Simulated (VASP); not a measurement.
# InSb (R3m) in VASP: further runs

The runs below take InSb through single point, with PBE, r2SCAN.

Everything below comes from runs of VASP 6.6.1. Logs are shortened: lines on timing, memory, paths and dates and some standing lists are left out, and cuts for length are marked.

## 1. The cell of the first run

It takes space group R3m (No. 160, trigonal). Conventional cell: a = 4.731 Å, b = 4.731 Å, c = 11.225 Å, α = 90.00°, β = 90.00°, γ = 120.00°. In (site symmetry 3m) has 4 Sb at 2.85 to 2.87 Å within 3.7 Å. Sb (site symmetry 3m) has 4 In at 2.85 to 2.87 Å within 3.7 Å.

## 2. Single point, PBE (epitaxial 111 strain +2.0%)

INCAR

```
ALGO     = Normal         # electronic algorithm
EDIFF    = 1E-7           # SCF threshold, eV
ENCUT    = 520            # plane-wave cutoff, eV
GGA      = PE             # functional
ISIF     = 2              # what is computed and relaxed
ISMEAR   = -1             # smearing method
LASPH    = True           # aspherical terms in the spheres
LCHARG   = False          # write CHGCAR
LREAL    = False          # projectors in reciprocal space
LWAVE    = False          # write WAVECAR
NBANDS   = 16             # bands
NELM     = 80             # most SCF steps
PREC     = Accurate       # precision mode
SIGMA    = 0.02           # smearing width, eV
```

KPOINTS

```
k-points
0
Gamma
  6 6 6
```

POSCAR

```
InSb
1.0
   -0.0699120305      3.2751912474      3.2751912474
    3.2751912474     -0.0699120305      3.2751912474
    3.2751912474      3.2751912474     -0.0699120305
In Sb
1 1
Direct
   -0.0017440912     -0.0017440912     -0.0017440912
    0.2517440912      0.2517440912      0.2517440912
```

Potentials or basis: VASP PAW PBE potentials, release 64 (In_d, Sb).

Started as:

```bash
$ cat potpaw_PBE.64/In_d/POTCAR potpaw_PBE.64/Sb/POTCAR > POTCAR
$ mpirun -np 1 vasp_std > vasp.out
```

OUTCAR:

```text
EDIFF = 1E-7
   ENCUT = 520
   GGA = PE
   ISIF = 2
   ISMEAR = -1
   LASPH = True
   LREAL = False
   NELM = 80
   PREC = Accurate

 ion  position               nearest neighbor table
   1  0.998  0.998  0.998-   2 2.85   2 2.87   2 2.87   2 2.87
   2  0.252  0.252  0.252-   1 2.85   1 2.87   1 2.87   1 2.87

  LATTYP: Found a trigonal (rhomboedric) cell.
 ALAT       =     4.6323474725
 COS(alpha) =     0.4785450373

  Lattice vectors:

 A1 = (  -0.0699120305,   3.2751912474,   3.2751912474)
 A2 = (   3.2751912474,  -0.0699120305,   3.2751912474)
 A3 = (   3.2751912474,   3.2751912474,  -0.0699120305)

Analysis of symmetry for initial positions (statically):
=====================================================================
 Subroutine PRICEL returns:
 Original cell was already a primitive cell.

 Routine SETGRP: Setting up the symmetry group for a
 trigonal (rhombohedral) supercell.

 Subroutine GETGRP returns: Found  6 space group operations
 (whereof  6 operations were pure point group operations)
 out of a pool of 12 trial point group operations.

The static configuration has the point symmetry C_3v.

Analysis of symmetry for dynamics (positions and initial velocities):
=====================================================================
 Subroutine PRICEL returns:
 Original cell was already a primitive cell.

 Routine SETGRP: Setting up the symmetry group for a
 trigonal (rhombohedral) supercell.

 Subroutine GETGRP returns: Found  6 space group operations
 (whereof  6 operations were pure point group operations)
 out of a pool of 12 trial point group operations.

The dynamic configuration has the point symmetry C_3v.

 Subroutine INISYM returns: Found  6 space group operations
 (whereof  6 operations are pure point group operations),
 and found     1 'primitive' translations

----------------------------------------------------------------------------------------

                                     Primitive cell

  volume of cell :      72.5146

  direct lattice vectors                    reciprocal lattice vectors
    -0.069912030  3.275191247  3.275191247    -0.147859693  0.151084739  0.151084739
     3.275191247 -0.069912030  3.275191247     0.151084739 -0.147859693  0.151084739
     3.275191247  3.275191247 -0.069912030     0.151084739  0.151084739 -0.147859693

  length of vectors
     4.632347473  4.632347473  4.632347473     0.259837806  0.259837806  0.259837806

  position of ions in fractional coordinates (direct lattice)
     0.998255909  0.998255909  0.998255909
     0.251744091  0.251744091  0.251744091

  ion indices of the primitive-cell ions
   primitive index   ion index
                 1           1
                 2           2

----------------------------------------------------------------------------------------

 KPOINTS: k-points

Automatic generation of k-mesh.
 Grid dimensions read from file:
 generate k-points for:    6    6    6

 Generating k-lattice:

  Cartesian coordinates                     Fractional coordinates (reciprocal lattice)
    -0.024643282  0.025180790  0.025180790     0.166666667  0.000000000  0.000000000
     0.025180790 -0.024643282  0.025180790     0.000000000  0.166666667  0.000000000
     0.025180790  0.025180790 -0.024643282     0.000000000  0.000000000  0.166666667

  Length of vectors
     0.043306301  0.043306301  0.043306301

  Shift w.r.t. Gamma in fractional coordinates (k-lattice)
     0.000000000  0.000000000  0.000000000

 Subroutine IBZKPT returns following result:
 ===========================================

 Found     32 irreducible k-points:

 Following reciprocal coordinates:
            Coordinates               Weight
  0.000000  0.000000  0.000000      1.000000
  0.166667  0.000000  0.000000      6.000000
  0.333333  0.000000 -0.000000      6.000000
  0.500000  0.000000 -0.000000      3.000000
  0.166667  0.166667  0.000000      6.000000
  0.333333  0.166667  0.000000     12.000000
[... 16 lines left out ...]
  0.500000  0.500000  0.166667      6.000000
 -0.333333  0.500000  0.166667     12.000000
 [... further k-points ...]
   k-points           NKPTS =     32   k-points in BZ     NKDIM =     32   number of bands    NBANDS=     16
   number of dos      NEDOS =    301   number of ions     NIONS =      2
   total plane-waves  NPLWV =  46656
   dimension x,y,z NGX =    36 NGY =   36 NGZ =   36
   dimension x,y,z NGXF=    72 NGYF=   72 NGZF=   72
   ions per type =               1   1
   NGX,Y,Z   is equivalent  to a cutoff of  12.92, 12.92, 12.92 a.u.
   NGXF,Y,Z  is equivalent  to a cutoff of  25.84, 25.84, 25.84 a.u.
 SYSTEM =  unknown system
   PREC   = accura    normal or accurate (medium, high low for compatibility)
   ISTART =      0    job   : 0-new  1-cont  2-samecut
   ICHARG =      2    charge: 1-file 2-atom 10-const
   ISPIN  =      1    spin polarized calculation?
   LNONCOLLINEAR =      F non collinear calculations
   LSORBIT =      F    spin-orbit coupling
   LASPH  =      T    aspherical Exc in radial PAW
   ENCUT  =  520.0 eV  38.22 Ry    6.18 a.u.   8.61  8.61  8.61*2*pi/ulx,y,z
   NELM   =     80;   NELMIN=  2; NELMDL= -5     # of ELM steps
   EDIFF  = 0.1E-06   stopping-criterion for ELM
   LREAL  =      F    real-space projection
   EDIFFG = 0.1E-05   stopping-criterion for IOM
   NSW    =      0    number of steps for IOM
   IBRION =     -1    ionic relax: 0-MD 1-quasi-New 2-CG
   NFREE  =      0    steps in history (QN), initial steepest desc. (CG)
   ISIF   =      2    stress and relaxation
   ISYM   =      2    0-nonsym 1-usesym 2-fastsym
   POTIM  = 0.5000    time-step for ionic-motion
   TEBEG  =    0.0;   TEEND  =   0.0 temperature during run
   PSTRESS=    0.0 pullay stress
   NELECT =      18.0000    total number of electrons
   NUPDOWN=      -1.0000    fix difference up-down
   EMIN   =  10.00;   EMAX   =-10.00  energy-range for DOS
   EFERMI =   0.00;   METHOD = LEGACY
   ISMEAR =    -1;   SIGMA  =   0.02  broadening in eV -4-tet -1-fermi 0-gaus
   EFERMI_NEDOS =   21; number of points for ismear=-14 and -15
   IALGO  =     38    algorithm
   IMIX   =      4    mixing-type and parameters
     AMIX     =   0.40;   BMIX     =  1.00
     AMIX_MAG =   1.60;   BMIX_MAG =  1.00
  volume/ion in A,a.u.               =      36.26       244.68
  Fermi-wavevector in a.u.,A,eV,Ry     =   1.028862  1.944267 14.402543  1.058557
  Thomas-Fermi vector in A             =   2.162880
   LORBIT       =      0    0 simple, 1 ext, 2 COOP (PROOUT), +10 PAW based schemes
   GGA     = PE    functional components
   LHFCALC =     F    Hartree Fock is set to
   AEXX    =    0.0000 exact exchange contribution
   IVDW    =     0    specifies the selected vdW correction
   LEPSILON=     F    determine dielectric tensor
   LRPA    =     F    only Hartree local field effects (RPA)
 non-spin polarized calculation
  energy-cutoff  :      520.00
  volume of cell :       72.51
 maximum number of plane-waves:      1973
 NGX is ok and might be reduce to    36
   NGX = 17   NGY = 17   NGZ = 17

 number of electron      18.0000004 magnetization

 Free energy of the ion-electron system (eV)
  ---------------------------------------------------
  ext. energy  EPLUGINS =         0.00000000
  ---------------------------------------------------
  free energy    TOTEN  =        -6.92495702 eV

  energy without entropy =       -6.92493078  energy(sigma->0) =       -6.92494390

 E-fermi :   4.4972     XC(G=0):  -8.4091

 val. band max:        4.3950176984   @ k =   0.0000   0.0000   0.0000
 cond. band min:       4.5864339119   @ k =   0.0000   0.0000   0.0000
 fundamental gap:      0.1914162134
 Fermi energy:         4.4971781318

 k-point     1 :       0.0000    0.0000    0.0000
  band No.  band energies     occupation
      1     -10.0341      2.00000
      2     -10.0315      2.00000
      3     -10.0315      2.00000
      4      -9.9645      2.00000
      5      -9.9645      2.00000
      6      -5.8695      2.00000
[... 8 lines left out ...]
     15      12.6057      0.00000
     16      12.6057      0.00000

 k-point     2 :       0.1667    0.0000    0.0000
  band No.  band energies     occupation
      1     -10.0407      2.00000
      2     -10.0294      2.00000
      3     -10.0275      2.00000
      4      -9.9649      2.00000
      5      -9.9644      2.00000
      6      -5.6484      2.00000
[... 8 lines left out ...]
     15      11.6686      0.00000
     16      11.8518      0.00000

 k-point     3 :       0.3333    0.0000   -0.0000
  band No.  band energies     occupation
      1     -10.0575      2.00000
      2     -10.0223      2.00000
      3     -10.0201      2.00000
      4      -9.9648      2.00000
      5      -9.9632      2.00000
      6      -5.0850      2.00000
[... 8 lines left out ...]
     15      11.9260      0.00000
     16      12.3170      0.00000

 k-point     4 :       0.5000    0.0000   -0.0000
  band No.  band energies     occupation
      1     -10.0658      2.00000
      2     -10.0193      2.00000
      3     -10.0170      2.00000
      4      -9.9643      2.00000
      5      -9.9620      2.00000
      6      -4.6867      2.00000
[... 8 lines left out ...]
     15      13.1899      0.00000
     16      13.4861      0.00000

 k-point     5 :       0.1667    0.1667    0.0000
  band No.  band energies     occupation
      1     -10.0493      2.00000
      2     -10.0249      2.00000
      3     -10.0229      2.00000
      4      -9.9675      2.00000
      5      -9.9626      2.00000
      6      -5.5672      2.00000
[... 8 lines left out ...]
     15      11.7205      0.00000
     16      12.8779      0.00000

 k-point     6 :       0.3333    0.1667    0.0000
  band No.  band energies     occupation
      1     -10.0639      2.00000
      2     -10.0173      2.00000
      3     -10.0160      2.00000
      4      -9.9694      2.00000
      5      -9.9611      2.00000
      6      -5.1003      2.00000
[... 8 lines left out ...]
     15      12.6419      0.00000
     16      13.0757      0.00000

 k-point     7 :       0.5000    0.1667   -0.0000
  band No.  band energies     occupation
      1     -10.0717      2.00000
      2     -10.0146      2.00000
      3     -10.0125      2.00000
      4      -9.9677      2.00000
      5      -9.9615      2.00000
      6      -4.5787      2.00000
[... 8 lines left out ...]
     15      13.1320      0.00000
     16      13.6214      0.00000

 k-point     8 :      -0.3333    0.1667   -0.0000
  band No.  band energies     occupation
      1     -10.0666      2.00000
      2     -10.0175      2.00000
      3     -10.0142      2.00000
      4      -9.9652      2.00000
      5      -9.9642      2.00000
      6      -4.7355      2.00000
[... 8 lines left out ...]
     15      12.0867      0.00000
     16      13.2807      0.00000

 k-point     9 :      -0.1667    0.1667    0.0000
  band No.  band energies     occupation
      1     -10.0523      2.00000
      2     -10.0250      2.00000
      3     -10.0201      2.00000
      4      -9.9660      2.00000
      5      -9.9638      2.00000
      6      -5.3096      2.00000
[... 8 lines left out ...]
     15      12.0440      0.00000
     16      12.4032      0.00000
[... 172 lines left out ...]
 k-point    19 :       0.3333    0.3333    0.1667
  band No.  band energies     occupation
      1     -10.0674      2.00000
      2     -10.0175      2.00000
      3     -10.0144      2.00000
      4      -9.9692      2.00000
      5      -9.9609      2.00000
      6      -5.0665      2.00000
[... 8 lines left out ...]
     15      12.6005      0.00000
     16      12.9585      0.00000

 k-point    20 :       0.5000    0.3333    0.1667
  band No.  band energies     occupation
      1     -10.0778      2.00000
      2     -10.0123      2.00000
      3     -10.0075      2.00000
      4      -9.9707      2.00000
      5      -9.9607      2.00000
      6      -4.5777      2.00000
[... 8 lines left out ...]
     15      13.1872      0.00000
     16      14.4648      0.00000

 k-point    21 :      -0.3333    0.3333    0.1667
  band No.  band energies     occupation
      1     -10.0795      2.00000
      2     -10.0123      2.00000
      3     -10.0039      2.00000
      4      -9.9695      2.00000
      5      -9.9628      2.00000
      6      -4.2761      2.00000
[... 8 lines left out ...]
     15      13.6350      0.00000
     16      14.0210      0.00000

 k-point    22 :      -0.1667    0.3333    0.1667
  band No.  band energies     occupation
      1     -10.0744      2.00000
      2     -10.0135      2.00000
      3     -10.0075      2.00000
      4      -9.9706      2.00000
      5      -9.9614      2.00000
      6      -4.6240      2.00000
[... 8 lines left out ...]
     15      12.9612      0.00000
     16      14.3008      0.00000

 k-point    23 :       0.5000    0.5000    0.1667
  band No.  band energies     occupation
      1     -10.0883      2.00000
      2     -10.0057      2.00000
      3     -10.0009      2.00000
      4      -9.9748      2.00000
      5      -9.9586      2.00000
      6      -4.2710      2.00000
[... 8 lines left out ...]
     15      14.0440      0.00000
     16      14.4399      0.00000

 k-point    24 :      -0.3333    0.5000    0.1667
  band No.  band energies     occupation
      1     -10.0873      2.00000
      2     -10.0072      2.00000
      3      -9.9990      2.00000
      4      -9.9738      2.00000
      5      -9.9603      2.00000
      6      -4.1040      2.00000
[... 8 lines left out ...]
     15      13.8566      0.00000
     16      14.6743      0.00000

 [... further k-points ...]
[... 5 lines left out ...]
  --------------------------------------------------------------------------------------
  -------------------------------------------------------------------------------------
  Total        0.1328537      0.1328537      0.1328537      0.2344226      0.2344226      0.2344226
  in kB        2.9353414      2.9353414      2.9353414      5.1794594      5.1794594      5.1794594
  external PRESSURE =       2.9353414 kB  Pullay stress =       0.0000000 kB

 VOLUME and BASIS-vectors are now :
 -----------------------------------------------------------------------------
  energy-cutoff  :      520.00
  volume of cell :       72.51
      direct lattice vectors                 reciprocal lattice vectors
    -0.069912030  3.275191247  3.275191247    -0.147859693  0.151084739  0.151084739
     3.275191247 -0.069912030  3.275191247     0.151084739 -0.147859693  0.151084739
     3.275191247  3.275191247 -0.069912030     0.151084739  0.151084739 -0.147859693

 POSITION                                       TOTAL-FORCE (eV/Angst)
 -----------------------------------------------------------------------------------
      6.46917      6.46917      6.46917        -0.010369     -0.010369     -0.010369
      1.63142      1.63142      1.63142         0.010369      0.010369      0.010369
 -----------------------------------------------------------------------------------
    total drift:                                0.000372      0.000372      0.000372

  FREE ENERGIE OF THE ION-ELECTRON SYSTEM (eV)
  ---------------------------------------------------
  free  energy   TOTEN  =        -6.9249570240 eV

  energy  without entropy=       -6.9249307772  energy(sigma->0) =       -6.92494390
```

It took 43 s on 1 thread of Intel Xeon Platinum 8259CL at 2.50GHz (Skylake/Cascade Lake), shared host; peak memory 0.22 GiB.

Results:

```
Free energy            : -6.9250 eV
Pressure               : 0.3 GPa
Largest force          : 0.018 eV/Å
Band gap on the k mesh : 0.19 eV, direct
```

Forces in eV/Å, atoms in the order of the input:
```
In  -0.010 -0.010 -0.010
Sb   0.010  0.010  0.010
```

Levels at points of the mesh, in eV from the valence-band top:
| k point | band 6 | band 7 | band 8 | band 9 | band 10 | band 11 | band 12 | band 13 |
| --- | --- | --- | --- | --- | --- | --- | --- | --- |
| (0.00, 0.00, 0.00) | -10.26 | -0.52 | 0.00 | 0.00 | 0.19 | 2.95 | 2.95 | 3.19 |
| (0.50, 0.00, 0.00) | -9.08 | -5.29 | -0.87 | -0.76 | 0.56 | 3.87 | 3.92 | 6.22 |
| (0.50, 0.50, 0.00) | -8.52 | -5.59 | -2.09 | -1.90 | 1.32 | 1.61 | 7.69 | 7.85 |
| (0.50, 0.50, 0.50) | -8.97 | -5.22 | -0.96 | -0.96 | 0.25 | 3.75 | 3.75 | 6.05 |

Caveat: the cell differs from its parent crystal (epitaxial 111 strain +2.0%); spin-orbit coupling is left out, which moves the levels of the heavy elements. A k mesh can miss the band edges.

## 3. Single point, r2SCAN (epitaxial 111 strain -2.0%)

POSCAR

```
InSb
1.0
    0.0679405161      3.2818632733      3.2818632733
    3.2818632733      0.0679405161      3.2818632733
    3.2818632733      3.2818632733      0.0679405161
In Sb
1 1
Direct
    0.0016855802      0.0016855802      0.0016855802
    0.2483144198      0.2483144198      0.2483144198
```

INCAR.step1

```
SYSTEM = InSb
PREC     = Accurate       ! precision mode
ENCUT    = 520            ! plane-wave cutoff, eV
ISMEAR   = -1             ! smearing method
SIGMA    = 0.02           ! smearing width, eV
LREAL    = .FALSE.        ! projectors in reciprocal space
LASPH    = .TRUE.         ! aspherical terms in the spheres
NELM     = 100            ! most SCF steps
NBANDS   = 16             ! bands
GGA      = PE             ! functional
ALGO     = Normal         ! electronic algorithm
EDIFF    = 1E-4           ! SCF threshold, eV
LWAVE    = .TRUE.         ! write WAVECAR
LCHARG   = .FALSE.        ! write CHGCAR
```

INCAR.step2

```
SYSTEM = InSb
PREC     = Accurate       ! precision mode
ENCUT    = 520            ! plane-wave cutoff, eV
EDIFF    = 1E-6           ! SCF threshold, eV
ISMEAR   = -1             ! smearing method
SIGMA    = 0.02           ! smearing width, eV
LREAL    = .FALSE.        ! projectors in reciprocal space
LASPH    = .TRUE.         ! aspherical terms in the spheres
NELM     = 100            ! most SCF steps
ALGO     = Normal         ! electronic algorithm
ISIF     = 2              ! what is computed and relaxed
LWAVE    = .FALSE.        ! write WAVECAR
LCHARG   = .FALSE.        ! write CHGCAR
METAGGA  = R2SCAN         ! meta-GGA
LMIXTAU  = .TRUE.       
NBANDS   = 16             ! bands
ISTART   = 1
```

KPOINTS

```
Automatic mesh
0
G
  6 6 6
  0 0 0
```

Potentials or basis: VASP PAW PBE potentials, release 64 (In_d, Sb).

Started as:

```bash
$ cat potpaw_PBE.64/In_d/POTCAR potpaw_PBE.64/Sb/POTCAR > POTCAR
$ cp INCAR.step1 INCAR
$ mpirun -np 1 vasp_std > vasp.out
$ cp INCAR.step2 INCAR
$ mpirun -np 1 vasp_std > vasp.out
```

It took 2.1 min on 1 thread of Intel Xeon Platinum 8259CL at 2.50GHz (Skylake/Cascade Lake), shared host; peak memory 0.23 GiB.

It converged, with:

- Free energy: -48.7317 eV
- Pressure: 1.3 GPa
- Band gap on the k mesh: 0.10 eV, direct

Stress tensor (GPa, compression positive):
```
 1.29 -0.65 -0.65
-0.65  1.29 -0.65
-0.65 -0.65  1.29
```

Levels at points of the mesh, in eV from the valence-band top:
| k point | band 6 | band 7 | band 8 | band 9 | band 10 | band 11 | band 12 | band 13 |
| --- | --- | --- | --- | --- | --- | --- | --- | --- |
| (0.00, 0.00, 0.00) | -11.15 | -0.26 | 0.00 | 0.00 | 0.10 | 3.01 | 3.22 | 3.22 |
| (0.50, 0.00, 0.00) | -9.69 | -5.80 | -1.23 | -1.09 | 0.64 | 3.96 | 4.00 | 6.35 |
| (0.50, 0.50, 0.00) | -9.08 | -6.12 | -2.51 | -2.31 | 1.33 | 1.64 | 8.54 | 8.55 |
| (0.50, 0.50, 0.50) | -9.81 | -5.88 | -0.99 | -0.99 | 1.02 | 4.14 | 4.14 | 6.53 |

Caveat: the cell differs from its parent crystal (epitaxial 111 strain -2.0%); the PAW data sets were made with another functional, which shifts forces and pressure a little; spin-orbit coupling is left out, which moves the levels of the heavy elements.

(Part 1 of 2 ends here.)
